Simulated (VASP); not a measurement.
Set up this calculation in VASP 6.6.1, as the native input.

- Task: single point
- Functional: PBE
- Potentials or basis: VASP PAW PBE potentials, release 64 (Ga_d, Sb)
- Cutoff: 500 eV
- k mesh: 10 × 10 × 10
- Occupations: gaussian, width 0.1 eV
- Spin: no spin polarisation
- Dipole correction: no
- Further INCAR settings: ALGO = Normal; EDIFF = 1e-06; NBANDS = 16

The structure of GaSb lies in POSCAR:

```
GaSb
1.0
    0.0000000000      3.0757123652      3.1335752314
    3.0757123652      0.0000000000      3.1335752314
    3.0757123652      3.0757123652      0.0000000000
Ga Sb
1 1
Direct
    0.0000000000      0.0000000000      0.0000000000
    0.2500000000      0.2500000000      0.2500000000
```

This cell differs from its parent crystal: strained cell.

These files were run (other wordings do the same):

INCAR

```
SYSTEM = GaSb
ALGO = Normal
EDIFF = 1E-6
ENCUT = 500
GGA = PE
GGA_COMPAT = .FALSE.
ISIF = 2
ISMEAR = 0
LASPH = .TRUE.
LCHARG = .FALSE.
LREAL = .FALSE.
LWAVE = .FALSE.
NBANDS = 16
NELM = 120
PREC = Accurate
SIGMA = 0.1
```

KPOINTS

```
k-points
0
G
  10 10 10
  0 0 0
```

Potentials or basis: VASP PAW PBE potentials, release 64 (Ga_d, Sb).

Launch:

```sh
$ cat potpaw_PBE.64/Ga_d/POTCAR potpaw_PBE.64/Sb/POTCAR > POTCAR
$ mpirun -np 1 vasp_std > vasp.out
```

Results of the run:

```
Pressure               : 0.6 GPa
Band gap on the k mesh : zero (filled and empty bands touch)
```

Caveat: the cell differs from its parent crystal (strained cell); semilocal functionals underestimate gaps, and a narrow one can read as zero; spin-orbit coupling is left out, which moves the levels of the heavy elements.

It took 77 s on 1 thread of Intel Xeon 8481C (shared host), peak memory 0.24 GiB.
